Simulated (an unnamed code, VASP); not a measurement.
Two plane-wave programs on Pt

```
Pt
1.0
     0.00000    2.35935    1.48450
     2.35935    0.00000    1.48450
     2.35935    2.35935    0.00000
Pt
1
Cartesian
  0.0000 0.0000 0.0000
```

Alike in both runs: task single point; functional LDA; k mesh 22 × 22 × 22; occupations gaussian, width 0.15 eV; no spin polarisation.

|  | VASP | unnamed code |
| --- | --- | --- |
| version | VASP 6.6.1 | unnamed code |
| potentials or method | VASP PAW LDA potentials, release 64 (Pt), cutoff 520 eV | scalar-relativistic, plane waves, PAW |
| valence electrons in the cell | 10 | 18 |

```csv
,VASP,unnamed code,unnamed code less VASP
gap on the k mesh at the Fermi level (eV),none,none,-
pressure (GPa),-23.1,-23.6,-0.50
"traceless stress, the component that is largest in VASP (GPa)",-6.68,-6.88,-0.204
```

LDA's correlation is that of Perdew and Zunger in VASP and of Perdew and Wang (1992) in the unnamed code. A gap of «none» marks a metal or a gap that the smearing closes. VASP's potentials hold 10 valence electrons a cell and the unnamed code's 18, so a difference there can come from the potentials and not from the codes.

Spin-orbit coupling is off throughout.

Run times:

|  | VASP | unnamed code |
| --- | --- | --- |
| wall time | not given | 5.2 s |
| run on | 1 core | 1 thread |
| processor | AMD EPYC 7R13 | Intel Xeon 6975P-C (Granite Rapids) |
| launch command | `mpirun -np 1 vasp_std > vasp.out` | `dft run input.yaml --threads 1 --pin off --max-ram 2048MiB --backend cpu --events-out ev --progress --plain --runs-dir out` |

Each run was timed once on a shared host, so it is rough. A time includes anything else that the run computed. The unnamed code was a development build.
